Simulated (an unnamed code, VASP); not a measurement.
**SnO in VASP and in the unnamed code**

INCAR

```
  ALGO = Normal
  EDIFF = 1E-6
  ENCUT = 1340
  GGA = RE
  GGA_COMPAT = False
  ISIF = 2
  ISMEAR = -1
  IVDW = 13
  LASPH = True
  LCHARG = False
  LREAL = False
  LWAVE = False
  NBANDS = 28
  NELM = 120
  PREC = Accurate
  SIGMA = 0.05
```

KPOINTS

```
k-points
0
Gamma
  7 7 6
```

POSCAR

```
SnO
1.0
    3.8389522158      0.0000000000      0.0000000000
    0.0000000000      3.8389522158      0.0000000000
    0.0000000000      0.0000000000      4.9192779074
Sn O
2 2
Direct
    0.5000000000      0.0000000000      0.7646261400
    0.0000000000      0.5000000000      0.2353738600
    0.0000000000      0.0000000000      0.0000000000
    0.5000000000      0.5000000000      0.0000000000
```

The input input.yaml:

```yaml
crystal:
  lattice:
    - [3.8389522158, 0.0, 0.0]
    - [0.0, 3.8389522158, 0.0]
    - [0.0, 0.0, 4.9192779074]
  atoms:
    - { symbol: Sn, position: [0.5, 0.0, 0.76462614] }
    - { symbol: Sn, position: [0.0, 0.5, 0.23537386] }
    - { symbol: O, position: [0.0, 0.0, 0.0] }
    - { symbol: O, position: [0.5, 0.5, 0.0] }
hamiltonian:
  xc: revpbe
  pseudopotentials: { kind: paw }
  dispersion: d4
kpoints:
  mp_grid: { grid: [7, 7, 6] }
scf:
  occupations: { method: fermi_dirac, width: 0.05 }
output:
  forces: true
  stress: true
  eigenvalues: true
```

Alike in both runs: task single point; functional revPBE; dispersion D4; k mesh 7 × 7 × 6; occupations fermi-dirac, width 0.05 eV; no spin polarisation.

|  | VASP | unnamed code |
| --- | --- | --- |
| version | VASP 6.6.1 | unnamed code |
| potentials or method | VASP PAW PBE potentials, release 64 (Sn_d, O_h) | unnamed-code PAW |
| plane-wave cutoff (eV) | 1340 | 420 |
| valence electrons in the cell | 40 | 40 |

The unnamed code gave:

- gap on the k mesh at the Fermi level (eV): 0.44
- least direct gap on the mesh (eV): 2.06
- pressure (GPa): -0.1
- traceless stress, the component that is largest in VASP (GPa): -0.44
- rms of the force components (eV/Å): 0.109

Question: What did VASP give for the same quantities?

Answer: gap on the k mesh at the Fermi level (eV): 0.45; least direct gap on the mesh (eV): 2.03; pressure (GPa): 0.0; traceless stress, the component that is largest in VASP (GPa): -0.39; rms of the force components (eV/Å): 0.138.

VASP's potentials were made for PBE, not for revPBE. Atom by atom the forces differ by 0.030 eV/Å (rms over components).

Noted on the unnamed code's run: odd divisions of the mesh miss points on the zone boundary, where band edges often lie, so the gap on the mesh can be too wide.

Cost of the runs:

|  | VASP | unnamed code |
| --- | --- | --- |
| wall time | not given | 8.1 s |
| run on | 1 core | 2 threads |
| processor | AMD EPYC 7R43 (Zen 3) | Intel Xeon at 2.5 GHz (Skylake/Cascade Lake) |
| launch command | `mpirun -np 1 vasp_std > vasp.out` | `dft run input.yaml --threads 2 --pin off --max-ram 5120MiB --backend cpu --events-out ev --progress --plain --runs-dir out` |

Each time is that of a single run on a host shared with other jobs, which can slow it. A run may also have computed things that aren't shown. The unnamed code was a development build. These times show the scale of the cost.
